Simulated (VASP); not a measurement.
A run of VASP 6.6.1 is set up as follows.

The input INCAR:

```
PREC = Accurate ; ENCUT = 400
EDIFF = 1E-8 ; ISMEAR = -1
SIGMA = 0.05 ; LREAL = False
LASPH = True ; NELM = 120
ALGO = Normal ; ISIF = 2
LWAVE = False ; LCHARG = False
GGA = PS ; LEFG = True
NBANDS = 8 ; GGA_COMPAT = False
```

Contents of KPOINTS:

```
Automatic mesh
0
Gamma
  13 13 13
```

File POSCAR:

```
Sb
1.0
    3.1600000000      0.0000000000      0.0000000000
    0.0000000000      3.1600000000      0.0000000000
    0.0000000000      0.0000000000      3.2548000000
Sb
1
Direct
    0.0000000000      0.0000000000      0.0000000000
```

Potentials or basis: VASP PAW PBE potentials, release 64 (Sb).

The run is started by

```sh
$ cat potpaw_PBE.64/Sb/POTCAR > POTCAR
$ mpirun -np 1 vasp_std > vasp.out
```

Task: Predict the band gap on the k mesh.

Result: Zero (an odd number of electrons rules out a gap without spin polarisation).

Task: Estimate the pressure.

Result: -5.9 GPa.

Electric field gradients, principal values (V/Å²):
```tsv
atom	least	middle	greatest (by size)
1 Sb	-6.039	-6.039	12.078
```

Caveat: the cell differs from its parent crystal (zz strain of +3 %); the cell stands under tension; without QUAD_EFG the Cq values of the log hold for a quadrupole moment of 1 mb, not for the nuclei; the PAW data sets were made with another functional, which shifts forces and pressure a little; spin-orbit coupling is left out, which moves the levels of the heavy elements; an odd number of electrons without spin polarisation forces a metal; a magnetic or distorted state may lie lower.

Run time: the VASP run behind this took 14 s of wall time on one MPI rank of Intel Xeon 8481C. The host was shared with other jobs.
